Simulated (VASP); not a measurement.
Set up this calculation in VASP 6.6.1, as the native input.

```yaml
Task: single point
Functional: PBEsol
Potentials_or_basis: VASP PAW PBE potentials, release 64 (N_h)
Cutoff: 1330 eV
k_mesh: 6 × 6 × 4
Occupations: gaussian, width 0.05 eV
Spin: no spin polarisation
Dipole_correction: no
Further_INCAR_settings: ALGO = Normal; EDIFF = 1e-06; NBANDS = 18
```

The structure of N lies in POSCAR:

```
N
1.0
    4.0840619700      0.0000000000      0.0000000000
    0.0000000000      4.0840619700      0.0000000000
    0.0000000000      0.0000000000      5.3459132500
N
4
Direct
    0.9042752000      0.9042752000      0.0000000000
    0.5957248000      0.4042752000      0.5000000000
    0.0957248000      0.0957248000      0.0000000000
    0.4042752000      0.5957248000      0.5000000000
```

One way to write it, as run:

INCAR

```
SYSTEM = N
ALGO = Normal
EDIFF = 1E-6
ENCUT = 1330
GGA = PS
GGA_COMPAT = .FALSE.
ISIF = 2
ISMEAR = 0
LASPH = .TRUE.
LCHARG = .FALSE.
LREAL = .FALSE.
LWAVE = .FALSE.
NBANDS = 18
NELM = 120
PREC = Accurate
SIGMA = 0.05
```

KPOINTS

```
k-points
0
G
  6 6 4
  0 0 0
```

Potentials or basis: VASP PAW PBE potentials, release 64 (N_h).

Launch:

```bash
$ cat potpaw_PBE.64/N_h/POTCAR > POTCAR
$ mpirun -np 1 vasp_std > vasp.out
```

Results of the run:

| Property | Result |
| --- | --- |
| Pressure | -0.7 GPa |
| Largest force | 0.692 eV/Å |
| Band gap on the k mesh | 6.88 eV (least direct gap 7.08 eV) |

Caveat: this functional lacks dispersion, which holds the molecules together, so the pressure and a relaxed volume are unreliable; the PAW data sets were made with another functional, which shifts forces and pressure a little.

Wall time 2.4 min on 1 thread of Intel(R) Xeon(R) Platinum 8259CL CPU @ 2.50GHz (Skylake/Cascade Lake) (shared host), peak memory 0.46 GiB.
